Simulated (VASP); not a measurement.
# SrTiO3 (Pm-3m) in VASP: single point with PBE

Aim: the single point of SrTiO3 with PBE.

Everything below comes from runs of VASP 6.6.1. Logs are shortened: lines on timing, memory, paths and dates and some standing lists are left out, and cuts for length are marked.

## (1) The cell of the first run

The structure is cubic, space group Pm-3m (No. 221). Conventional cell: a = 3.891 Å, b = 3.891 Å, c = 3.891 Å, α = 90.00°, β = 90.00°, γ = 90.00°. Sr (site symmetry m-3m) has 12 O at 2.75 Å and 8 Ti at 3.37 Å within 3.6 Å. Ti (site symmetry m-3m) has 6 O at 1.95 Å within 2.6 Å. O (site symmetry 4/mmm) has 2 Ti at 1.95 Å within 2.6 Å.

## (2) Single point, PBE

INCAR reads:

```
SYSTEM = SrTiO3
  ALGO = Normal
  EDIFF = 1E-6
  ENCUT = 600
  GGA = PE
  GGA_COMPAT = .False.
  ISIF = 2
  ISMEAR = -1
  LASPH = .True.
  LCHARG = .False.
  LREAL = .False.
  LWAVE = .False.
  NBANDS = 28
  NELM = 120
  PREC = Accurate
  SIGMA = 0.05
```

KPOINTS reads:

```
k-points
0
Gamma
  6 6 6
  0 0 0
```

POSCAR reads:

```
SrTiO3
1.0
    3.8914100000      0.0000000000      0.0000000000
    0.0000000000      3.8914100000      0.0000000000
    0.0000000000      0.0000000000      3.8914100000
Sr Ti O
1 1 3
Direct
    0.0000000000      0.0000000000      0.0000000000
    0.5000000000      0.5000000000      0.5000000000
    0.5000000000      0.5000000000      0.0000000000
    0.0000000000      0.5000000000      0.5000000000
    0.5000000000      0.0000000000      0.5000000000
```

Potentials or basis: VASP PAW PBE potentials, release 64 (Sr_sv, Ti_sv, O).

Command:

```console
$ cat potpaw_PBE.64/Sr_sv/POTCAR potpaw_PBE.64/Ti_sv/POTCAR potpaw_PBE.64/O/POTCAR > POTCAR
$ mpirun -np 1 vasp_std > vasp.out
```

OUTCAR:

```text
SYSTEM = SrTiO3
   EDIFF = 1E-6
   ENCUT = 600
   GGA = PE
   ISIF = 2
   ISMEAR = -1
   LASPH = .True.
   LREAL = .False.
   NELM = 120
   PREC = Accurate

 ion  position               nearest neighbor table
   1  0.000  0.000  0.000-   3 2.75   4 2.75   5 2.75   4 2.75   5 2.75   3 2.75   4 2.75   4 2.75
                             3 2.75   5 2.75   5 2.75   3 2.75   2 3.37   2 3.37   2 3.37   2 3.37
   2  0.500  0.500  0.500-   3 1.95   4 1.95   5 1.95   3 1.95   5 1.95   4 1.95   1 3.37   1 3.37
                             1 3.37   1 3.37   1 3.37   1 3.37   1 3.37   1 3.37
   3  0.500  0.500  0.000-   2 1.95   2 1.95   1 2.75   1 2.75   1 2.75   1 2.75
   4  0.000  0.500  0.500-   2 1.95   2 1.95   1 2.75   1 2.75   1 2.75   1 2.75
   5  0.500  0.000  0.500-   2 1.95   2 1.95   1 2.75   1 2.75   1 2.75   1 2.75

  LATTYP: Found a simple cubic cell.
 ALAT       =     3.8914100000

  Lattice vectors:

 A1 = (   3.8914100000,   0.0000000000,   0.0000000000)
 A2 = (   0.0000000000,   3.8914100000,   0.0000000000)
 A3 = (   0.0000000000,   0.0000000000,   3.8914100000)

Analysis of symmetry for initial positions (statically):
=====================================================================
 Subroutine PRICEL returns:
 Original cell was already a primitive cell.

 Routine SETGRP: Setting up the symmetry group for a
 simple cubic supercell.

 Subroutine GETGRP returns: Found 48 space group operations
 (whereof 48 operations were pure point group operations)
 out of a pool of 48 trial point group operations.

The static configuration has the point symmetry O_h .

Analysis of symmetry for dynamics (positions and initial velocities):
=====================================================================
 Subroutine PRICEL returns:
 Original cell was already a primitive cell.

 Routine SETGRP: Setting up the symmetry group for a
 simple cubic supercell.

 Subroutine GETGRP returns: Found 48 space group operations
 (whereof 48 operations were pure point group operations)
 out of a pool of 48 trial point group operations.

The dynamic configuration has the point symmetry O_h .

 Subroutine INISYM returns: Found 48 space group operations
 (whereof 48 operations are pure point group operations),
 and found     1 'primitive' translations

----------------------------------------------------------------------------------------

                                     Primitive cell

  volume of cell :      58.9279

  direct lattice vectors                    reciprocal lattice vectors
     3.891410000  0.000000000  0.000000000     0.256976263  0.000000000  0.000000000
     0.000000000  3.891410000  0.000000000     0.000000000  0.256976263  0.000000000
     0.000000000  0.000000000  3.891410000     0.000000000  0.000000000  0.256976263

  length of vectors
     3.891410000  3.891410000  3.891410000     0.256976263  0.256976263  0.256976263

  position of ions in fractional coordinates (direct lattice)
     0.000000000  0.000000000  0.000000000
     0.500000000  0.500000000  0.500000000
     0.500000000  0.500000000  0.000000000
     0.000000000  0.500000000  0.500000000
     0.500000000  0.000000000  0.500000000

  ion indices of the primitive-cell ions
   primitive index   ion index
                 1           1
                 2           2
                 3           3
                 4           4
                 5           5

----------------------------------------------------------------------------------------

 KPOINTS: k-points

Automatic generation of k-mesh.
 Grid dimensions read from file:
 generate k-points for:    6    6    6

 Generating k-lattice:

  Cartesian coordinates                     Fractional coordinates (reciprocal lattice)
     0.042829377  0.000000000  0.000000000     0.166666667  0.000000000  0.000000000
     0.000000000  0.042829377  0.000000000     0.000000000  0.166666667  0.000000000
     0.000000000  0.000000000  0.042829377     0.000000000  0.000000000  0.166666667

  Length of vectors
     0.042829377  0.042829377  0.042829377

  Shift w.r.t. Gamma in fractional coordinates (k-lattice)
     0.000000000  0.000000000  0.000000000

 Subroutine IBZKPT returns following result:
 ===========================================

 Found     20 irreducible k-points:

 Following reciprocal coordinates:
            Coordinates               Weight
  0.000000  0.000000  0.000000      1.000000
  0.166667  0.000000  0.000000      6.000000
  0.333333  0.000000  0.000000      6.000000
  0.500000  0.000000  0.000000      3.000000
  0.166667  0.166667  0.000000     12.000000
  0.333333  0.166667  0.000000     24.000000
[... 12 lines left out ...]
  0.500000  0.500000  0.333333      6.000000
  0.500000  0.500000  0.500000      1.000000
   k-points           NKPTS =     20   k-points in BZ     NKDIM =     20   number of bands    NBANDS=     28
   number of dos      NEDOS =    301   number of ions     NIONS =      5
   total plane-waves  NPLWV =  32768
   dimension x,y,z NGX =    32 NGY =   32 NGZ =   32
   dimension x,y,z NGXF=    64 NGYF=   64 NGZF=   64
   ions per type =               1   1   3
   NGX,Y,Z   is equivalent  to a cutoff of  13.67, 13.67, 13.67 a.u.
   NGXF,Y,Z  is equivalent  to a cutoff of  27.34, 27.34, 27.34 a.u.
 SYSTEM =  SrTiO3
   PREC   = accura    normal or accurate (medium, high low for compatibility)
   ISTART =      0    job   : 0-new  1-cont  2-samecut
   ICHARG =      2    charge: 1-file 2-atom 10-const
   ISPIN  =      1    spin polarized calculation?
   LNONCOLLINEAR =      F non collinear calculations
   LSORBIT =      F    spin-orbit coupling
   LASPH  =      T    aspherical Exc in radial PAW
   ENCUT  =  600.0 eV  44.10 Ry    6.64 a.u.   7.77  7.77  7.77*2*pi/ulx,y,z
   NELM   =    120;   NELMIN=  2; NELMDL= -5     # of ELM steps
   EDIFF  = 0.1E-05   stopping-criterion for ELM
   LREAL  =      F    real-space projection
   EDIFFG = 0.1E-04   stopping-criterion for IOM
   NSW    =      0    number of steps for IOM
   IBRION =     -1    ionic relax: 0-MD 1-quasi-New 2-CG
   NFREE  =      0    steps in history (QN), initial steepest desc. (CG)
   ISIF   =      2    stress and relaxation
   ISYM   =      2    0-nonsym 1-usesym 2-fastsym
   POTIM  = 0.5000    time-step for ionic-motion
   TEBEG  =    0.0;   TEEND  =   0.0 temperature during run
   PSTRESS=    0.0 pullay stress
   NELECT =      40.0000    total number of electrons
   NUPDOWN=      -1.0000    fix difference up-down
   EMIN   =  10.00;   EMAX   =-10.00  energy-range for DOS
   EFERMI =   0.00;   METHOD = LEGACY
   ISMEAR =    -1;   SIGMA  =   0.05  broadening in eV -4-tet -1-fermi 0-gaus
   EFERMI_NEDOS =   21; number of points for ismear=-14 and -15
   IALGO  =     38    algorithm
   IMIX   =      4    mixing-type and parameters
     AMIX     =   0.40;   BMIX     =  1.00
     AMIX_MAG =   1.60;   BMIX_MAG =  1.00
  volume/ion in A,a.u.               =      11.79        79.53
  Fermi-wavevector in a.u.,A,eV,Ry     =   1.438758  2.718859 28.164405  2.070025
  Thomas-Fermi vector in A             =   2.557689
   LORBIT       =      0    0 simple, 1 ext, 2 COOP (PROOUT), +10 PAW based schemes
   GGA     = PE    functional components
   LHFCALC =     F    Hartree Fock is set to
   AEXX    =    0.0000 exact exchange contribution
   IVDW    =     0    specifies the selected vdW correction
   LEPSILON=     F    determine dielectric tensor
   LRPA    =     F    only Hartree local field effects (RPA)
 non-spin polarized calculation
  energy-cutoff  :      600.00
  volume of cell :       58.93
 maximum number of plane-waves:      1984
 NGX is ok and might be reduce to    32

 number of electron      39.9999983 magnetization

 Free energy of the ion-electron system (eV)
  ---------------------------------------------------
  ext. energy  EPLUGINS =         0.00000000
  ---------------------------------------------------
  free energy    TOTEN  =       -40.05883341 eV

  energy without entropy =      -40.05883341  energy(sigma->0) =      -40.05883341

 E-fermi :   5.1964     XC(G=0): -11.3260

 val. band max:        4.2501816302   @ k =   0.5000   0.5000   0.5000
 cond. band min:       6.1252625446   @ k =   0.0000   0.0000   0.0000
 fundamental gap:      1.8750809144
 Fermi energy:         5.1964248486

 k-point     1 :       0.0000    0.0000    0.0000
  band No.  band energies     occupation
      1     -52.1721      2.00000
      2     -28.5073      2.00000
      3     -28.4255      2.00000
      4     -28.4255      2.00000
      5     -28.4255      2.00000
      6     -13.2164      2.00000
[... 20 lines left out ...]
     27       9.6650      0.00000
     28      10.5566      0.00000

 k-point     2 :       0.1667    0.0000    0.0000
  band No.  band energies     occupation
      1     -52.1717      2.00000
      2     -28.5386      2.00000
      3     -28.4248      2.00000
      4     -28.4248      2.00000
      5     -28.4067      2.00000
      6     -13.2361      2.00000
[... 20 lines left out ...]
     27      10.1421      0.00000
     28      11.2079      0.00000

 k-point     3 :       0.3333    0.0000    0.0000
  band No.  band energies     occupation
      1     -52.1709      2.00000
      2     -28.5878      2.00000
      3     -28.4232      2.00000
      4     -28.4232      2.00000
      5     -28.3821      2.00000
      6     -13.3646      2.00000
[... 20 lines left out ...]
     27      11.1435      0.00000
     28      12.3979      0.00000

 k-point     4 :       0.5000    0.0000    0.0000
  band No.  band energies     occupation
      1     -52.1705      2.00000
      2     -28.6099      2.00000
      3     -28.4225      2.00000
      4     -28.4225      2.00000
      5     -28.3722      2.00000
      6     -13.4486      2.00000
[... 20 lines left out ...]
     27      11.7272      0.00000
     28      12.3040      0.00000

 k-point     5 :       0.1667    0.1667    0.0000
  band No.  band energies     occupation
      1     -52.1713      2.00000
      2     -28.5467      2.00000
      3     -28.4438      2.00000
      4     -28.4240      2.00000
      5     -28.3918      2.00000
      6     -13.2017      2.00000
[... 20 lines left out ...]
     27      10.5705      0.00000
     28      11.6024      0.00000

 k-point     6 :       0.3333    0.1667    0.0000
  band No.  band energies     occupation
      1     -52.1705      2.00000
      2     -28.5746      2.00000
      3     -28.4469      2.00000
      4     -28.4225      2.00000
      5     -28.3848      2.00000
      6     -13.2382      2.00000
[... 339 lines left out ...]
      5     -28.4219      2.00000
      6     -12.5566      2.00000
[... 20 lines left out ...]
     27      12.2136      0.00000
     28      12.2136      0.00000

 k-point    18 :       0.5000    0.3333    0.3333
  band No.  band energies     occupation
      1     -52.1681      2.00000
      2     -28.5112      2.00000
      3     -28.4769      2.00000
      4     -28.4764      2.00000
      5     -28.4376      2.00000
      6     -12.3917      2.00000
[... 20 lines left out ...]
     27      12.1592      0.00000
     28      12.4735      0.00000

 k-point    19 :       0.5000    0.5000    0.3333
  band No.  band energies     occupation
      1     -52.1676      2.00000
      2     -28.4953      2.00000
      3     -28.4953      2.00000
      4     -28.4758      2.00000
      5     -28.4479      2.00000
      6     -12.0405      2.00000
[... 20 lines left out ...]
     27      12.1926      0.00000
     28      12.7476      0.00000

 k-point    20 :       0.5000    0.5000    0.5000
  band No.  band energies     occupation
      1     -52.1672      2.00000
      2     -28.4943      2.00000
      3     -28.4943      2.00000
      4     -28.4943      2.00000
      5     -28.4430      2.00000
      6     -11.8482      2.00000
[... 20 lines left out ...]
     27      12.7477      0.00000
     28      12.7477      0.00000

------------------------ aborting loop because EDIFF is reached ----------------------------------------

  FORCE on cell =-STRESS in cart. coord.  units (eV):
  Direction    XX          YY          ZZ          XY          YZ          ZX
  --------------------------------------------------------------------------------------
  -------------------------------------------------------------------------------------
  Total        2.5110564      2.5110564      2.5110564     -0.0000000      0.0000000     -0.0000000
  in kB       68.2725425     68.2725425     68.2725425     -0.0000000      0.0000000     -0.0000000
  external PRESSURE =      68.2725425 kB  Pullay stress =       0.0000000 kB

 VOLUME and BASIS-vectors are now :
 -----------------------------------------------------------------------------
  energy-cutoff  :      600.00
  volume of cell :       58.93
      direct lattice vectors                 reciprocal lattice vectors
     3.891410000  0.000000000  0.000000000     0.256976263  0.000000000  0.000000000
     0.000000000  3.891410000  0.000000000     0.000000000  0.256976263  0.000000000
     0.000000000  0.000000000  3.891410000     0.000000000  0.000000000  0.256976263

 POSITION                                       TOTAL-FORCE (eV/Angst)
 -----------------------------------------------------------------------------------
      0.00000      0.00000      0.00000         0.000000      0.000000      0.000000
      1.94571      1.94571      1.94571         0.000000      0.000000      0.000000
      1.94571      1.94571      0.00000         0.000000      0.000000      0.000000
      0.00000      1.94571      1.94571         0.000000      0.000000      0.000000
      1.94571      0.00000      1.94571         0.000000      0.000000      0.000000
 -----------------------------------------------------------------------------------
    total drift:                                0.000000     -0.000000     -0.000000

  FREE ENERGIE OF THE ION-ELECTRON SYSTEM (eV)
  ---------------------------------------------------
  free  energy   TOTEN  =       -40.0588334098 eV

  energy  without entropy=      -40.0588334088  energy(sigma->0) =      -40.05883341
```

Run time: 58 s. Hardware: 1 thread of Intel Xeon 8481C, shared host; peak memory 0.2 GiB.

Results:

```
Free energy            : -40.0588 eV
Pressure               : 6.8 GPa
Band gap on the k mesh : 1.88 eV (least direct gap 2.22 eV)
```

Levels at points of the mesh, in eV from the valence-band top:
```csv
k point,band 17,band 18,band 19,band 20,band 21,band 22,band 23,band 24
"(0.00, 0.00, 0.00)",-1.19,-0.35,-0.35,-0.35,1.88,1.88,1.88,4.38
"(0.50, 0.00, 0.00)",-2.38,-2.02,-0.73,-0.73,2.05,3.83,3.83,4.40
"(0.50, 0.50, 0.00)",-1.72,-1.58,-1.58,-0.10,3.84,3.84,4.30,5.38
"(0.50, 0.50, 0.50)",-3.77,0.00,0.00,0.00,4.53,4.53,4.53,6.99
```

Caveat: the cell stands under pressure.
